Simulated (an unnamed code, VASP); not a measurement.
## ZrH5 in VASP and in the unnamed code

The input INCAR:

```
PREC = Accurate ; ENCUT = 500
EDIFF = 1E-7 ; ISMEAR = 0
SIGMA = 0.2 ; LREAL = F
LASPH = T ; NELM = 120
ALGO = Normal ; ISIF = 3
LWAVE = F ; LCHARG = F
GGA = PE ; IBRION = 2
NSW = 36 ; EDIFFG = -0.08
GGA_COMPAT = F ; NELMIN = 4
```

KPOINTS

```
Automatic mesh
0
Gamma
  5 5 5
```

File POSCAR:

```
ZrH5
1.0
   -2.5350000000      2.5350000000      2.0500000000
    2.5350000000     -2.5350000000      2.0500000000
    2.5350000000      2.5350000000     -2.0500000000
Zr H
1 5
Direct
    0.0000000000      0.0000000000      0.0000000000
    0.6400000000      0.8700000000      0.5100000000
    0.3600000000      0.1300000000      0.4900000000
    0.1300000000      0.6400000000      0.7700000000
    0.8700000000      0.3600000000      0.2300000000
    0.5000000000      0.5000000000      0.0000000000
```

Input for the unnamed code:

```yaml
crystal:
  lattice:
    - [-2.535, 2.535, 2.05]
    - [2.535, -2.535, 2.05]
    - [2.535, 2.535, -2.05]
  atoms:
    - { symbol: Zr, position: [0.0, 0.0, 0.0] }
    - { symbol: H, position: [0.64, 0.87, 0.51] }
    - { symbol: H, position: [0.36, 0.13, 0.49] }
    - { symbol: H, position: [0.13, 0.64, 0.77] }
    - { symbol: H, position: [0.87, 0.36, 0.23] }
    - { symbol: H, position: [0.5, 0.5, 0.0] }
basis:
  ecutwfc: 420
kpoints:
  mp_grid: { grid: [5, 5, 5] }
hamiltonian:
  xc: pbe
scf:
  occupations: { method: gaussian, width: 0.2 }
  lower_state_search: "off"
output:
  forces: true
  stress: true
  eigenvalues: true
relax:
  adjacent_minimum: "off"
  f_tol: 0.08
  max_steps: 16
  cell: { stress_tol: 0.8 }
```

Alike in both runs: task relaxation of cell and atoms; functional PBE; k mesh 5 × 5 × 5; occupations gaussian, width 0.2 eV; no spin polarisation.

```csv
,VASP,unnamed code
version,VASP 6.6.1,unnamed code
potentials or method,"VASP PAW PBE potentials, release 64 (Zr_sv, H)","scalar-relativistic, plane waves, PAW"
plane-wave cutoff (eV),500,420
valence electrons in the cell,17,17
```

The unnamed code gave:

| Property | Result |
| --- | --- |
| gap on the k mesh at the Fermi level, each at its own relaxed structure (eV) | none |
| relaxed volume (Å³/atom) | 6.89 |
| relaxed length of the cell vector where the two differ most in proportion (Å) | 3.852 |

Question: What did VASP give for the same quantities?

Answer: gap on the k mesh at the Fermi level, each at its own relaxed structure (eV): none; relaxed volume (Å³/atom): 6.81; relaxed length of the cell vector where the two differ most in proportion (Å): 3.837.

A gap of «none» marks a metal or a gap that the smearing closes.

The k mesh is coarse, so the values compare programs but aren't converged. Noted on VASP's run: the volume moved by over 15 %.

How long it took:

- unnamed code: 20 s of wall time on 1 thread of an Intel Xeon at 2.5 GHz (Skylake/Cascade Lake), started by `dft run input.yaml --threads 1 --pin off --max-ram 2560MiB --backend cpu --events-out ev --progress --plain --runs-dir out`.

Each time is that of a single run on a shared host, so it is rough. The unnamed code's time covers its whole relaxation, of 7 steps. The unnamed code was a development build.
